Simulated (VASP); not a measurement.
Here is a VASP 6.6.1 calculation.

POSCAR

```
BN
1.0
    2.5572306852      0.0000000000      0.0000000000
   -1.2711622815      2.2189130743      0.0000000000
   -0.6430342018     -1.1094565371      3.0818205403
N B
1 1
Direct
    0.6685060000      0.3323850000      0.9849990000
    0.9796430000      0.9834990000      0.0018060000
```

The input INCAR.step1:

```
ALGO = Normal
EDIFF = 1E-4
ENCUT = 520
GGA = PE
ISMEAR = -1
LASPH = True
LCHARG = False
LREAL = False
LWAVE = True
NBANDS = 11
NELM = 80
PREC = Accurate
SIGMA = 0.05
```

INCAR.step2

```
ALGO = Normal
EDIFF = 1E-6
ENCUT = 520
ISIF = 2
ISMEAR = -1
ISTART = 1
LASPH = True
LCHARG = False
LMIXTAU = True
LREAL = False
LWAVE = False
METAGGA = R2SCAN
NBANDS = 11
NELM = 80
PREC = Accurate
SIGMA = 0.05
```

The input KPOINTS:

```
k-points
0
Gamma
  13 13 9
```

Potentials or basis: VASP PAW PBE potentials, release 64 (N, B).

Command:

```console
$ cat potpaw_PBE.64/N/POTCAR potpaw_PBE.64/B/POTCAR > POTCAR
$ cp INCAR.step1 INCAR
$ mpirun -np 1 vasp_std > vasp.out
$ cp INCAR.step2 INCAR
$ mpirun -np 1 vasp_std > vasp.out
```

Problem. What does it give for the largest force?

Solution. 2.392 eV/Å.

Problem. Estimate the pressure.

Solution. -13.3 GPa.

Problem. Estimate the band gap on the k mesh.

Solution. 3.33 eV (least direct gap 5.06 eV).

Stress tensor (GPa, compression positive):
```
-25.48  -2.53   0.46
 -2.53 -18.90   0.98
  0.46   0.98   4.48
```

Caveat: the stress differs along the axes, from -25 to 4 GPa; the PAW data sets were made with another functional, which shifts forces and pressure a little. A k mesh can miss the band edges.

Cost: the r2SCAN single point behind this (2 atoms in its input) took 6.1 min of wall time on one MPI rank of AMD EPYC 9R45 (Zen 5). The host was shared with other jobs, which can slow a run.
